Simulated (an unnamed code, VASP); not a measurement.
# AlFe3B in VASP and in the unnamed code

The input INCAR:

```
SYSTEM = AlFe3B
ALGO     = Normal         ! electronic algorithm
EDIFF    = 1E-6           ! SCF threshold, eV
ENCUT    = 520            ! plane-wave cutoff, eV
GGA      = PE             ! functional
ISIF     = 2              ! what is computed and relaxed
ISMEAR   = 0              ! smearing method
ISPIN    = 2              ! spin polarisation
LASPH    = .True.         ! aspherical terms in the spheres
LCHARG   = .True.         ! write CHGCAR
LELF     = .True.         ! ELF
LMAXMIX  = 4              ! l up to which the mixer works
LORBIT   = 11             ! projections on sites
LREAL    = .False.        ! projectors in reciprocal space
LVHAR    = .True.       
LWAVE    = .False.        ! write WAVECAR
MAGMOM   = 0 0.5 0.5 0.5 0 ! initial moments
NBANDS   = 27             ! bands
NELM     = 150            ! most SCF steps
PREC     = Accurate       ! precision mode
SIGMA    = 0.1            ! smearing width, eV
```

File KPOINTS:

```
k-points
0
Gamma
  10 10 10
  0 0 0
```

The input POSCAR:

```
AlFe3B
1.0
    3.8223220000      0.0000000000      0.0000000000
    0.0000000000      3.8223220000      0.0000000000
    0.0000000000      0.0000000000      3.8223220000
Al Fe B
1 3 1
Direct
    0.5000000000      0.5000000000      0.5000000000
    0.5000000000      0.0000000000      0.0000000000
    0.0000000000      0.5000000000      0.0000000000
    0.0000000000      0.0000000000      0.5000000000
    0.0000000000      0.0000000000      0.0000000000
```

Input for the unnamed code:

```yaml
crystal:
  lattice:
    - [3.822322, 0.0, 0.0]
    - [0.0, 3.822322, 0.0]
    - [0.0, 0.0, 3.822322]
  atoms:
    - { symbol: Al, position: [0.5, 0.5, 0.5] }
    - { symbol: Fe, position: [0.5, 0.0, 0.0], spin: 0.5 }
    - { symbol: Fe, position: [0.0, 0.5, 0.0], spin: 0.5 }
    - { symbol: Fe, position: [0.0, 0.0, 0.5], spin: 0.5 }
    - { symbol: B, position: [0.0, 0.0, 0.0] }
basis:
  ecutwfc: 420
kpoints:
  mp_grid: { grid: [10, 10, 10] }
hamiltonian:
  xc: pbe
scf:
  occupations: { method: gaussian, width: 0.1 }
  lower_state_search: "off"
output:
  forces: true
  stress: true
  eigenvalues: true
  populations: true
magnetization:
  spin_polarized: true
```

Alike in both runs: task single point; functional PBE; k mesh 10 × 10 × 10; occupations gaussian, width 0.1 eV; collinear spin.

```csv
,VASP,unnamed code
version,VASP 6.6.1,unnamed code
potentials or method,"VASP PAW PBE potentials, release 64 (Al, Fe, B)","scalar-relativistic, plane waves, PAW"
plane-wave cutoff (eV),520,420
valence electrons in the cell,30,54
```

The unnamed code gave:

| Item | Value |
| --- | --- |
| gap on the k mesh at the Fermi level (eV) | none |
| pressure (GPa) | -1.3 |
| net moment per atom (μB) | 0.82 |
| size of the moment on the site where the two differ most (μB) | 1.38 |

Q: What did VASP give for the same quantities?

A: gap on the k mesh at the Fermi level (eV): none; pressure (GPa): -1.0; net moment per atom (μB): 0.82; size of the moment on the site where the two differ most (μB): 1.48.

Site moments also hang on the region over which each program counts them. A gap of «none» marks a metal or a gap that the smearing closes. With one functional, cell and mesh, what is left measures potentials, basis and numerics. VASP's potentials hold 30 valence electrons a cell and the unnamed code's 54, so a difference there can come from the potentials and not from the codes.

How long it took:

- unnamed code: 34 s of wall time on 1 thread of an Arm Neoverse V1, started by `dft run input.yaml --threads 1 --pin off --max-ram 2560MiB --backend cpu --events-out ev --progress --plain --runs-dir out`.

Each time is that of a single run on a host shared with other jobs, which can slow it. A run may also have computed things that aren't shown. The unnamed code was a development build. These times show the scale of the cost.
